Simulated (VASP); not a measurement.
A run of VASP 6.6.1:

File INCAR:

```
ALGO = Normal ; DIPOL = 0.5 0.5 0.361
EDIFF = 1E-6 ; ENCUT = 400
GGA = PE ; GGA_COMPAT = F
IDIPOL = 3 ; ISIF = 2
ISMEAR = 0 ; LASPH = T
LCHARG = F ; LDIPOL = T
LREAL = F ; LWAVE = F
NBANDS = 28 ; NELM = 120
NELMDL = -8 ; PREC = Accurate
SIGMA = 0.1
```

KPOINTS

```
k-points
0
Gamma
  9 9 1
```

POSCAR

```
Ti3Si
1.0
    2.9075446931      0.0000000000      0.0000000000
    0.0000000000      2.9075446931      0.0000000000
    0.0000000000      0.0000000000     19.3059825779
Ti Si
3 1
Direct
    0.5000000000      0.5000000000      0.2071896617
    0.0000000000      0.0000000000      0.3057583565
    0.5000000000      0.5000000000      0.4043297225
    0.6666666667      0.8333333333      0.5282367854
```

Potentials or basis: VASP PAW PBE potentials, release 64 (Ti_sv, Si).

The run is started by

```sh
$ cat potpaw_PBE.64/Ti_sv/POTCAR potpaw_PBE.64/Si/POTCAR > POTCAR
$ mpirun -np 1 vasp_std > vasp.out
```

Hardware: 1 thread of Intel Xeon 8481C, on a shared host.

Question: Estimate the wall time of this run.

Answer: It took 3.9 min on 1 thread of Intel Xeon 8481C, on a shared host, peak memory 0.27 GiB. Counts: scf iterations 30, k points 41.
